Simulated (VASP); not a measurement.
# Te2Mo (P6_3/mmc) in VASP: a series of runs

Runs on Te2Mo. Level: PBE+D3(BJ). Tasks: single point.

Program: VASP 6.6.1. These are calculated values, not measurements. Logs are shortened: lines on timing, memory, paths and dates and some standing lists are left out, and cuts for length are marked.

## (1) The cell of the first run

It takes space group P6_3/mmc (No. 194, hexagonal). Conventional cell: a = 3.496 Å, b = 3.496 Å, c = 13.707 Å, α = 90.00°, β = 90.00°, γ = 120.00°. Te (site symmetry 3m) has 3 Mo at 2.72 Å and 6 Te at 3.50 Å within 3.6 Å. Mo (site symmetry -6m2) has 6 Te at 2.72 Å and 6 Mo at 3.50 Å within 3.6 Å.

## (2) Single point, PBE+D3(BJ)

INCAR

```
PREC = Accurate
ENCUT = 520
EDIFF = 1E-6
ISMEAR = 0
SIGMA = 0.02
LREAL = False
LASPH = True
NELM = 100
ALGO = Normal
ISIF = 2
LWAVE = False
LCHARG = False
GGA = PE
IVDW = 12
NBANDS = 35
```

KPOINTS

```
Automatic mesh
0
Gamma
  12 12 2
```

POSCAR

```
Te2Mo
1.0
    3.4960207402      0.0000000000      0.0000000000
   -1.7480103701      3.0276427731      0.0000000000
    0.0000000000      0.0000000000     13.7073544775
Te Mo
4 2
Direct
    0.3333333333      0.6666666667      0.3825816704
    0.6666666667      0.3333333333      0.6174183296
    0.6666666667      0.3333333333      0.8825816704
    0.3333333333      0.6666666667      0.1174183296
    0.3333333333      0.6666666667      0.7500000000
    0.6666666667      0.3333333333      0.2500000000
```

Potentials or basis: VASP PAW PBE potentials, release 64 (Te, Mo_sv).

Launch:

```bash
$ cat potpaw_PBE.64/Te/POTCAR potpaw_PBE.64/Mo_sv/POTCAR > POTCAR
$ mpirun -np 1 vasp_std > vasp.out
```

OUTCAR:

```text
PREC = Accurate
   ENCUT = 520
   EDIFF = 1E-6
   ISMEAR = 0
   LREAL = False
   LASPH = True
   NELM = 100
   ISIF = 2
   GGA = PE
   IVDW = 12
 IVDW          = 12

 ion  position               nearest neighbor table
   1  0.333  0.667  0.383-   6 2.72   6 2.72   6 2.72   4 3.63
   2  0.667  0.333  0.617-   5 2.72   5 2.72   5 2.72   3 3.63
   3  0.667  0.333  0.883-   5 2.72   5 2.72   5 2.72   2 3.63
   4  0.333  0.667  0.117-   6 2.72   6 2.72   6 2.72   1 3.63
   5  0.333  0.667  0.750-   2 2.72   3 2.72   2 2.72   3 2.72   2 2.72   3 2.72
   6  0.667  0.333  0.250-   1 2.72   4 2.72   1 2.72   4 2.72   1 2.72   4 2.72

  LATTYP: Found a hexagonal cell.
 ALAT       =     3.4960207402
 C/A-ratio  =     3.9208447249

  Lattice vectors:

 A1 = (   3.4960207402,   0.0000000000,   0.0000000000)
 A2 = (  -1.7480103701,   3.0276427731,   0.0000000000)
 A3 = (   0.0000000000,   0.0000000000,  13.7073544775)

Analysis of symmetry for initial positions (statically):
=====================================================================
 Subroutine PRICEL returns:
 Original cell was already a primitive cell.

 Routine SETGRP: Setting up the symmetry group for a
 hexagonal supercell.

 Subroutine GETGRP returns: Found 24 space group operations
 (whereof 12 operations were pure point group operations)
 out of a pool of 24 trial point group operations.

The static configuration has the point symmetry D_3d.
 The point group associated with its full space group is D_6h.

Analysis of symmetry for dynamics (positions and initial velocities):
=====================================================================
 Subroutine PRICEL returns:
 Original cell was already a primitive cell.

 Routine SETGRP: Setting up the symmetry group for a
 hexagonal supercell.

 Subroutine GETGRP returns: Found 24 space group operations
 (whereof 12 operations were pure point group operations)
 out of a pool of 24 trial point group operations.

The dynamic configuration has the point symmetry D_3d.
 The point group associated with its full space group is D_6h.

 Subroutine INISYM returns: Found 24 space group operations
 (whereof 12 operations are pure point group operations),
 and found     1 'primitive' translations

----------------------------------------------------------------------------------------

                                     Primitive cell

  volume of cell :     145.0883

  direct lattice vectors                    reciprocal lattice vectors
     3.496020740  0.000000000  0.000000000     0.286039493  0.165144978  0.000000000
    -1.748010370  3.027642773  0.000000000     0.000000000  0.330289957  0.000000000
     0.000000000  0.000000000 13.707354477     0.000000000  0.000000000  0.072953538

  length of vectors
     3.496020740  3.496020740 13.707354477     0.330289957  0.330289957  0.072953538

  position of ions in fractional coordinates (direct lattice)
     0.333333333  0.666666667  0.382581670
     0.666666667  0.333333333  0.617418330
     0.666666667  0.333333333  0.882581670
     0.333333333  0.666666667  0.117418330
     0.333333333  0.666666667  0.750000000
     0.666666667  0.333333333  0.250000000

  ion indices of the primitive-cell ions
   primitive index   ion index
                 1           1
                 2           2
                 3           3
                 4           4
                 5           5
                 6           6

----------------------------------------------------------------------------------------

 KPOINTS: Automatic mesh

Automatic generation of k-mesh.
 Grid dimensions read from file:
 generate k-points for:   12   12    2

 Generating k-lattice:

  Cartesian coordinates                     Fractional coordinates (reciprocal lattice)
     0.023836624  0.013762082  0.000000000     0.083333333 -0.000000000  0.000000000
     0.000000000  0.027524163  0.000000000     0.000000000  0.083333333  0.000000000
     0.000000000  0.000000000  0.036476769     0.000000000  0.000000000  0.500000000

  Length of vectors
     0.027524163  0.027524163  0.036476769

  Shift w.r.t. Gamma in fractional coordinates (k-lattice)
     0.000000000  0.000000000  0.000000000

 Subroutine IBZKPT returns following result:
 ===========================================

 Found     38 irreducible k-points:

 Following reciprocal coordinates:
            Coordinates               Weight
  0.000000  0.000000  0.000000      1.000000
  0.083333  0.000000  0.000000      6.000000
  0.166667 -0.000000  0.000000      6.000000
  0.250000  0.000000  0.000000      6.000000
  0.333333 -0.000000  0.000000      6.000000
  0.416667 -0.000000  0.000000      6.000000
[... 16 lines left out ...]
  0.250000  0.000000  0.500000      6.000000
  0.333333 -0.000000  0.500000      6.000000
 [... further k-points ...]
   k-points           NKPTS =     38   k-points in BZ     NKDIM =     38   number of bands    NBANDS=     35
   number of dos      NEDOS =    301   number of ions     NIONS =      6
   total plane-waves  NPLWV =  84672
   dimension x,y,z NGX =    28 NGY =   28 NGZ =  108
   dimension x,y,z NGXF=    56 NGYF=   56 NGZF=  216
   ions per type =               4   2
   NGX,Y,Z   is equivalent  to a cutoff of  13.31, 13.31, 13.10 a.u.
   NGXF,Y,Z  is equivalent  to a cutoff of  26.63, 26.63, 26.20 a.u.
 SYSTEM =  unknown system
   PREC   = accura    normal or accurate (medium, high low for compatibility)
   ISTART =      0    job   : 0-new  1-cont  2-samecut
   ICHARG =      2    charge: 1-file 2-atom 10-const
   ISPIN  =      1    spin polarized calculation?
   LNONCOLLINEAR =      F non collinear calculations
   LSORBIT =      F    spin-orbit coupling
   LASPH  =      T    aspherical Exc in radial PAW
   ENCUT  =  520.0 eV  38.22 Ry    6.18 a.u.   6.50  6.50 25.49*2*pi/ulx,y,z
   NELM   =    100;   NELMIN=  2; NELMDL= -5     # of ELM steps
   EDIFF  = 0.1E-05   stopping-criterion for ELM
   LREAL  =      F    real-space projection
   EDIFFG = 0.1E-04   stopping-criterion for IOM
   NSW    =      0    number of steps for IOM
   IBRION =     -1    ionic relax: 0-MD 1-quasi-New 2-CG
   NFREE  =      0    steps in history (QN), initial steepest desc. (CG)
   ISIF   =      2    stress and relaxation
   ISYM   =      2    0-nonsym 1-usesym 2-fastsym
   POTIM  = 0.5000    time-step for ionic-motion
   TEBEG  =    0.0;   TEEND  =   0.0 temperature during run
   PSTRESS=    0.0 pullay stress
   NELECT =      52.0000    total number of electrons
   NUPDOWN=      -1.0000    fix difference up-down
   EMIN   =  10.00;   EMAX   =-10.00  energy-range for DOS
   EFERMI =   0.00;   METHOD = LEGACY
   ISMEAR =     0;   SIGMA  =   0.02  broadening in eV -4-tet -1-fermi 0-gaus
   EFERMI_NEDOS =   21; number of points for ismear=-14 and -15
   IALGO  =     38    algorithm
   IMIX   =      4    mixing-type and parameters
     AMIX     =   0.40;   BMIX     =  1.00
     AMIX_MAG =   1.60;   BMIX_MAG =  1.00
  volume/ion in A,a.u.               =      24.18       163.18
  Fermi-wavevector in a.u.,A,eV,Ry     =   1.162872  2.197509 18.398763  1.352271
  Thomas-Fermi vector in A             =   2.299428
   LORBIT       =      0    0 simple, 1 ext, 2 COOP (PROOUT), +10 PAW based schemes
   GGA     = PE    functional components
   LHFCALC =     F    Hartree Fock is set to
   AEXX    =    0.0000 exact exchange contribution
   IVDW    =    12    specifies the selected vdW correction
   LEPSILON=     F    determine dielectric tensor
   LRPA    =     F    only Hartree local field effects (RPA)
 non-spin polarized calculation
 Gauss-broadening in eV      SIGMA  =   0.02
  energy-cutoff  :      520.00
  volume of cell :      145.09
 maximum number of plane-waves:      3974
 NGX is ok and might be reduce to    28
   NGX = 13   NGY = 13   NGZ = 51

 number of electron      51.9999998 magnetization

 Free energy of the ion-electron system (eV)
  ---------------------------------------------------
  ext. energy  EPLUGINS =         0.00000000
  ---------------------------------------------------
  free energy    TOTEN  =       -35.90778484 eV

  energy without entropy =      -35.90778484  energy(sigma->0) =      -35.90778484

 E-fermi :   8.7731     XC(G=0): -10.6390

 val. band max:        8.6247934523   @ k =   0.0000   0.0000   0.0000
 cond. band min:       9.2751533556   @ k =   0.2500   0.1667   0.0000
 fundamental gap:      0.6503599033
 Fermi energy:         8.7730979061

 k-point     1 :       0.0000    0.0000    0.0000
  band No.  band energies     occupation
      1     -52.2254      2.00000
      2     -52.2254      2.00000
      3     -26.4027      2.00000
      4     -26.4026      2.00000
      5     -26.2611      2.00000
      6     -26.2611      2.00000
[... 27 lines left out ...]
     34      12.0402      0.00000
     35      14.4580      0.00000

 k-point     2 :       0.0833    0.0000    0.0000
  band No.  band energies     occupation
      1     -52.2247      2.00000
      2     -52.2247      2.00000
      3     -26.4006      2.00000
      4     -26.4006      2.00000
      5     -26.2705      2.00000
      6     -26.2705      2.00000
[... 27 lines left out ...]
     34      11.8508      0.00000
     35      14.9103      0.00000

 k-point     3 :       0.1667   -0.0000    0.0000
  band No.  band energies     occupation
      1     -52.2227      2.00000
      2     -52.2227      2.00000
      3     -26.3950      2.00000
      4     -26.3950      2.00000
      5     -26.2960      2.00000
      6     -26.2960      2.00000
[... 27 lines left out ...]
     34      12.0528      0.00000
     35      15.0615      0.00000

 k-point     4 :       0.2500    0.0000    0.0000
  band No.  band energies     occupation
      1     -52.2201      2.00000
      2     -52.2201      2.00000
      3     -26.3873      2.00000
      4     -26.3873      2.00000
      5     -26.3307      2.00000
      6     -26.3307      2.00000
[... 27 lines left out ...]
     34      12.2753      0.00000
     35      14.7375      0.00000

 k-point     5 :       0.3333   -0.0000    0.0000
  band No.  band energies     occupation
      1     -52.2174      2.00000
      2     -52.2174      2.00000
      3     -26.3796      2.00000
      4     -26.3796      2.00000
      5     -26.3651      2.00000
      6     -26.3651      2.00000
[... 638 lines left out ...]
 k-point    22 :       0.1667   -0.0000    0.5000
  band No.  band energies     occupation
      1     -52.2227      2.00000
      2     -52.2227      2.00000
      3     -26.3950      2.00000
      4     -26.3950      2.00000
      5     -26.2960      2.00000
      6     -26.2960      2.00000
[... 27 lines left out ...]
     34      11.9013      0.00000
     35      15.4466      0.00000

 k-point    23 :       0.2500    0.0000    0.5000
  band No.  band energies     occupation
      1     -52.2201      2.00000
      2     -52.2201      2.00000
      3     -26.3873      2.00000
      4     -26.3873      2.00000
      5     -26.3307      2.00000
      6     -26.3307      2.00000
[... 27 lines left out ...]
     34      12.0196      0.00000
     35      14.6143      0.00000

 k-point    24 :       0.3333   -0.0000    0.5000
  band No.  band energies     occupation
      1     -52.2174      2.00000
      2     -52.2174      2.00000
      3     -26.3796      2.00000
      4     -26.3796      2.00000
      5     -26.3651      2.00000
      6     -26.3651      2.00000
[... 27 lines left out ...]
     34      12.0810      0.00000
     35      13.7218      0.00000

 [... further k-points ...]

------------------------ aborting loop because EDIFF is reached ----------------------------------------

 Edisp (eV)   -3.32302

 E8    (eV) :    -1.5312

  FORCE on cell =-STRESS in cart. coord.  units (eV):
  Direction    XX          YY          ZZ          XY          YZ          ZX
  --------------------------------------------------------------------------------------
  -------------------------------------------------------------------------------------
  Total       0.00013     0.00013     0.03158     0.00000     0.00000     0.00000
  in kB       0.00149     0.00149     0.34878     0.00000     0.00000     0.00000
  external pressure =        0.12 kB  Pullay stress =        0.00 kB

 VOLUME and BASIS-vectors are now :
 -----------------------------------------------------------------------------
  energy-cutoff  :      520.00
  volume of cell :      145.09
      direct lattice vectors                 reciprocal lattice vectors
     3.496020740  0.000000000  0.000000000     0.286039493  0.165144978  0.000000000
    -1.748010370  3.027642773  0.000000000     0.000000000  0.330289957  0.000000000
     0.000000000  0.000000000 13.707354477     0.000000000  0.000000000  0.072953538

 POSITION                                       TOTAL-FORCE (eV/Angst)
 -----------------------------------------------------------------------------------
     -0.00000      2.01843      5.24418         0.000000      0.000000      0.017015
      1.74801      1.00921      8.46317         0.000000      0.000000     -0.017015
      1.74801      1.00921     12.09786         0.000000      0.000000      0.017015
     -0.00000      2.01843      1.60949         0.000000      0.000000     -0.017015
     -0.00000      2.01843     10.28052        -0.000000     -0.000000      0.000000
      1.74801      1.00921      3.42684         0.000000     -0.000000      0.000000
 -----------------------------------------------------------------------------------
    total drift:                               -0.000000      0.000000     -0.000000

  FREE ENERGIE OF THE ION-ELECTRON SYSTEM (eV)
  ---------------------------------------------------
  free  energy   TOTEN  =       -39.2308041356 eV

  energy  without entropy=      -39.2308041356  energy(sigma->0) =      -39.23080414
```

It took 6.4 min on 1 thread of Intel Xeon 6975P-C, shared host; peak memory 0.38 GiB.

Results:

| Item | Value |
| --- | --- |
| Free energy | -39.2308 eV |
| Pressure | 0.0 GPa |
| Largest force | 0.017 eV/Å |
| Band gap on the k mesh | 0.65 eV, indirect (least direct gap 1.04 eV) |
| Dispersion energy per atom | -0.554 eV |

Forces on the atoms (eV/Å):
```
Te   0.000  0.000  0.017
Te   0.000  0.000 -0.017
Te   0.000  0.000  0.017
Te   0.000  0.000 -0.017
Mo   0.000  0.000  0.000
Mo   0.000  0.000  0.000
```

Caveat: spin-orbit coupling is left out, which moves the levels of the heavy elements.

## (3) Single point, PBE+D3(BJ)

This run uses another cell than the first one, of 23.40 Å³/atom, 0.968 times its volume.

INCAR

```
PREC = Accurate ; ENCUT = 500
EDIFF = 1E-6 ; ISMEAR = 0
SIGMA = 0.1 ; LREAL = F
LASPH = T ; NELM = 120
ALGO = Normal ; ISIF = 2
LWAVE = F ; LCHARG = T
GGA = PE ; IVDW = 12
LELF = T ; LVHAR = T
NBANDS = 35 ; GGA_COMPAT = F
```

KPOINTS

```
Automatic mesh
0
Gamma
  6 6 2
```

POSCAR

```
Te2Mo
1.0
    3.4563090681      0.0000000000      0.0000000000
   -1.7281545341      2.9932514563      0.0000000000
    0.0000000000      0.0000000000     13.5725309025
Te Mo
4 2
Direct
    0.3333333333      0.6666666667      0.3828211406
    0.6666666667      0.3333333333      0.6171788594
    0.6666666667      0.3333333333      0.8828211406
    0.3333333333      0.6666666667      0.1171788594
    0.3333333333      0.6666666667      0.7500000000
    0.6666666667      0.3333333333      0.2500000000
```

Potentials or basis: VASP PAW PBE potentials, release 64 (Te, Mo_sv).

Launch:

```bash
$ cat potpaw_PBE.64/Te/POTCAR potpaw_PBE.64/Mo_sv/POTCAR > POTCAR
$ mpirun -np 1 vasp_std > vasp.out
```

It took 86 s on 1 thread of Intel Xeon Platinum 8488C (Sapphire Rapids), shared host; peak memory 0.29 GiB.

The run converged. Its results:

```
Free energy                : -39.1840 eV
Pressure                   : 3.5 GPa
Largest force              : 0.417 eV/Å
Band gap on the k mesh     : 0.71 eV, indirect (least direct gap 1.01 eV)
Dispersion energy per atom : -0.572 eV
```

Forces on the atoms (eV/Å):
```
Te   0.000  0.000  0.417
Te   0.000  0.000 -0.417
Te   0.000  0.000  0.417
Te   0.000  0.000 -0.417
Mo   0.000  0.000  0.000
Mo   0.000  0.000  0.000
```

Stress tensor (GPa, compression positive):
```
3.30 0.00 0.00
0.00 3.30 0.00
0.00 0.00 3.84
```

Levels at points of the mesh, in eV from the valence-band top:
```csv
k point,band 23,band 24,band 25,band 26,band 27,band 28,band 29,band 30
"(0.00, 0.00, 0.00)",-1.04,-1.04,-0.16,0.00,3.00,3.00,3.19,3.19
"(0.50, 0.00, 0.00)",-1.17,-1.11,-0.64,-0.22,1.32,1.39,1.44,1.89
"(0.00, 0.00, 0.50)",-1.07,-1.07,-0.04,-0.04,3.05,3.05,3.05,3.05
"(0.50, 0.00, 0.50)",-1.11,-1.11,-0.44,-0.44,1.35,1.35,1.69,1.69
```

Caveat: spin-orbit coupling is left out, which moves the levels of the heavy elements. PBE gaps usually lie below the measured ones, often by a third to a half.
